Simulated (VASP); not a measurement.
Rb3Cd:

```
CELL_PARAMETERS angstrom
0.00000 5.00101 5.00101
5.00101 0.00000 5.00101
5.00101 5.00101 0.00000
ATOMIC_POSITIONS crystal
Rb 0.25000 0.25000 0.25000
Rb 0.75000 0.75000 0.75000
Rb 0.50000 0.50000 0.50000
Cd 0.00000 0.00000 0.00000
```

```yaml
Program: VASP 6.6.1
Task: relaxation of cell and atoms
Functional: LDA
Potentials_or_basis: VASP PAW LDA potentials, release 64 (Rb_sv, Cd)
Cutoff: 500 eV
k_mesh: 5 × 5 × 5
Occupations: fermi-dirac, width 0.05 eV
Spin: no spin polarisation
```

At the start: pressure -0.8 GPa; volume 62.54 Å³/atom.

Q: Where does the relaxation end?

A: Over 5 steps the energy falls by 40.7 meV/atom and the volume is 50.47 Å³/atom (-19.3 %); space group Fm-3m (No. 225, to 0.1 Å) before and after.

The path:
```
step  energy change (eV)  largest force (eV/Å)  pressure (GPa)  volume (Å³)
   1              0.0000                0.0000           -0.83       250.15
   2             -0.0568                0.0000           -0.73       238.58
   3             -0.1476                0.0000           -0.35       212.69
   4             -0.0293                0.0000            1.56       166.67
   5             -0.1627                0.0000           -0.09       201.86
```

Final structure:
```xyz
4
Lattice="0.0000 4.6560 4.6560 4.6560 0.0000 4.6560 4.6560 4.6560 0.0000" Properties=species:S:1:pos:R:3 pbc="T T T"
Rb    2.3280    2.3280    2.3280
Rb    6.9839    6.9839    6.9839
Rb    4.6560    4.6560    4.6560
Cd    0.0000    0.0000    0.0000
```

Caveat: the volume moved by over 15 % at a fixed basis, so the end points are rough.

Time and hardware: the LDA cell relaxation behind this (4 atoms in its input) took 6.5 min (wall time) on one MPI rank of Intel Xeon 8481C. Launch command: `mpirun -np 1 vasp_std > vasp.out`. The host was shared, so the time is rough.
